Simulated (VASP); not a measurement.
Set up this calculation in VASP 6.6.1, as the native input.

```
Task                   : single point
Functional             : r2SCAN
Potentials or basis    : VASP PAW PBE potentials, release 64 (Hf_pv, B)
Cutoff                 : 550 eV
k mesh                 : 8 × 8 × 8
Occupations            : gaussian, width 0.05 eV
Spin                   : no spin polarisation
Dipole correction      : no
Further INCAR settings : ALGO = Normal; EDIFF = 1e-06; NBANDS = 14
```

The system is HfB.

```
Hf B
1.0
     0.00000    2.41228    2.41228
     2.41228    0.00000    2.41228
     2.41228    2.41228    0.00000
Hf B
1 1
Cartesian
  2.4123 2.4123 2.4123
  0.0000 0.0000 0.0000
```

One way to write it, as run:

POSCAR

```
HfB
1.0
    0.0000000000      2.4122761870      2.4122761870
    2.4122761870      0.0000000000      2.4122761870
    2.4122761870      2.4122761870      0.0000000000
Hf B
1 1
Direct
    0.5000000000      0.5000000000      0.5000000000
    0.0000000000      0.0000000000      0.0000000000
```

INCAR.step1

```
SYSTEM = HfB
PREC = Accurate
ENCUT = 550
ISMEAR = 0
SIGMA = 0.05
LREAL = .FALSE.
LASPH = .TRUE.
NELM = 120
NBANDS = 14
GGA = PE
ALGO = Normal
EDIFF = 1E-5
LWAVE = .TRUE.
LCHARG = .FALSE.
GGA_COMPAT = .FALSE.
```

INCAR.step2

```
SYSTEM = HfB
PREC = Accurate
ENCUT = 550
EDIFF = 1E-6
ISMEAR = 0
SIGMA = 0.05
LREAL = .FALSE.
LASPH = .TRUE.
NELM = 120
ALGO = Normal
ISIF = 2
LWAVE = .FALSE.
LCHARG = .FALSE.
METAGGA = R2SCAN
LMIXTAU = .TRUE.
NBANDS = 14
ISTART = 1
GGA_COMPAT = .FALSE.
```

KPOINTS

```
Automatic mesh
0
G
  8 8 8
  0 0 0
```

Potentials or basis: VASP PAW PBE potentials, release 64 (Hf_pv, B).

Launch:

```console
$ cat potpaw_PBE.64/Hf_pv/POTCAR potpaw_PBE.64/B/POTCAR > POTCAR
$ cp INCAR.step1 INCAR
$ mpirun -np 1 vasp_std > vasp.out
$ cp INCAR.step2 INCAR
$ mpirun -np 1 vasp_std > vasp.out
```

Results of the run:

```
Pressure               : -0.1 GPa
Band gap on the k mesh : zero (an odd number of electrons rules out a gap without spin polarisation)
```

Caveat: the PAW data sets were made with another functional, which shifts forces and pressure a little; spin-orbit coupling is left out, which moves the levels of the heavy elements; an odd number of electrons without spin polarisation forces a metal; a magnetic or distorted state may lie lower.

It took 34 s on 1 thread of Intel Xeon 8481C (shared host), peak memory 0.17 GiB.
